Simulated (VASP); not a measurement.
Here is a VASP 6.6.1 calculation.

File INCAR:

```
SYSTEM = HPt16
PREC     = Accurate       ! precision mode
ENCUT    = 400            ! plane-wave cutoff, eV
EDIFF    = 1E-6           ! SCF threshold, eV
ISMEAR   = 0              ! smearing method
SIGMA    = 0.1            ! smearing width, eV
LREAL    = .FALSE.        ! projectors in reciprocal space
LASPH    = .TRUE.         ! aspherical terms in the spheres
NELM     = 120            ! most SCF steps
ALGO     = Normal         ! electronic algorithm
ISIF     = 2              ! what is computed and relaxed
LWAVE    = .FALSE.        ! write WAVECAR
LCHARG   = .FALSE.        ! write CHGCAR
GGA      = PE             ! functional
NBANDS   = 94             ! bands
GGA_COMPAT= .FALSE.      
NELMDL   = -8
```

Contents of KPOINTS:

```
regular mesh
0
G
  6 6 1
  0 0 0
```

File POSCAR:

```
HPt16
1.0
    5.5493740200      0.0000000000      0.0000000000
    2.7746870100      4.8058988800      0.0000000000
    0.0000000000      0.0000000000     19.7965673700
Pt H
16 1
Direct
    0.0000000000      0.0000000000      0.3283397510
    0.5000000000      0.0000000000      0.3283397510
    0.0000000000      0.5000000000      0.3283397510
    0.5000000000      0.5000000000      0.3283397510
    0.1666666667      0.1666666667      0.4427799170
    0.6666666667      0.1666666667      0.4427799170
    0.1666666667      0.6666666667      0.4427799170
    0.6666666667      0.6666666667      0.4427799170
    0.8333333333      0.3333333333      0.5572200830
    0.3333333333      0.3333333333      0.5572200830
    0.8333333333      0.8333333333      0.5572200830
    0.3333333333      0.8333333333      0.5572200830
    0.0000000000      0.0000000000      0.6716602490
    0.5000000000      0.0000000000      0.6716602490
    0.0000000000      0.5000000000      0.6716602490
    0.5000000000      0.5000000000      0.6716602490
    0.0833333333      0.0833333333      0.7246997473
```

Potentials or basis: VASP PAW PBE potentials, release 64 (Pt, H).

Launch:

```sh
$ cat potpaw_PBE.64/Pt/POTCAR potpaw_PBE.64/H/POTCAR > POTCAR
$ mpirun -np 1 vasp_std > vasp.out
```

Problem. What does it give for the largest force?

Solution. 8.625 eV/Å.

Problem. What does it give for the band gap on the k mesh?

Solution. Zero (an odd number of electrons rules out a gap without spin polarisation).

Forces in eV/Å, atoms in the order of the input:
```
Pt  -0.005 -0.003 -0.408
Pt   0.000  0.028 -0.426
Pt   0.024 -0.014 -0.426
Pt  -0.062 -0.036 -0.499
Pt   0.008  0.005  0.227
Pt  -0.005 -0.005  0.237
Pt  -0.007 -0.002  0.237
Pt  -0.107 -0.062 -0.101
Pt  -0.034  0.062 -0.392
Pt   0.014  0.008 -0.244
Pt  -0.023 -0.013 -0.169
Pt   0.037 -0.061 -0.392
Pt  -4.368 -2.522 -5.766
Pt   0.349 -0.108  0.300
Pt   0.081  0.357  0.300
Pt  -0.046 -0.026  0.345
H    4.145  2.393  7.175
```

Caveat: there is no dipole correction, which matters where the two faces differ; spin-orbit coupling is left out, which moves the levels of the heavy elements.

The PBE single point behind this (17 atoms in its input) needed 28 min (wall time) on one MPI rank of Intel Xeon 8259CL. The host was shared, so the time is rough.
